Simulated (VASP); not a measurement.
A run of VASP 6.6.1:

INCAR

```
ALGO = Normal
EDIFF = 1E-6
ENCUT = 500
GGA = PS
GGA_COMPAT = F
ISIF = 2
ISMEAR = -1
LASPH = T
LCHARG = F
LREAL = F
LWAVE = F
NBANDS = 41
NELM = 120
PREC = Accurate
SIGMA = 0.0379
```

File KPOINTS:

```
k-points
0
Gamma
  3 3 3
```

The input POSCAR:

```
Cs3AlP6
1.0
    0.0000000000      4.9860350000      4.9860350000
    4.9860350000      0.0000000000      4.9860350000
    4.9860350000      4.9860350000      0.0000000000
Cs Al P
3 1 6
Direct
    0.7500000000      0.7500000000      0.7500000000
    0.2500000000      0.2500000000      0.2500000000
    0.0000000000      0.0000000000      0.0000000000
    0.5000000000      0.5000000000      0.5000000000
    0.3067000000      0.6933000000      0.6933000000
    0.6933000000      0.3067000000      0.6933000000
    0.6933000000      0.3067000000      0.3067000000
    0.3067000000      0.6933000000      0.3067000000
    0.6933000000      0.6933000000      0.3067000000
    0.3067000000      0.3067000000      0.6933000000
```

Potentials or basis: VASP PAW PBE potentials, release 64 (Cs_sv, Al, P).

Run with:

```console
$ cat potpaw_PBE.64/Cs_sv/POTCAR potpaw_PBE.64/Al/POTCAR potpaw_PBE.64/P/POTCAR > POTCAR
$ mpirun -np 1 vasp_std > vasp.out
```

Hardware: 1 thread of Intel Xeon 8481C (shared host).

How long does it take, and how much memory?

It took 92 s on 1 thread of Intel Xeon 8481C, with other jobs on the host, peak memory 0.4 GiB. Counts: scf iterations 15, k points 4.
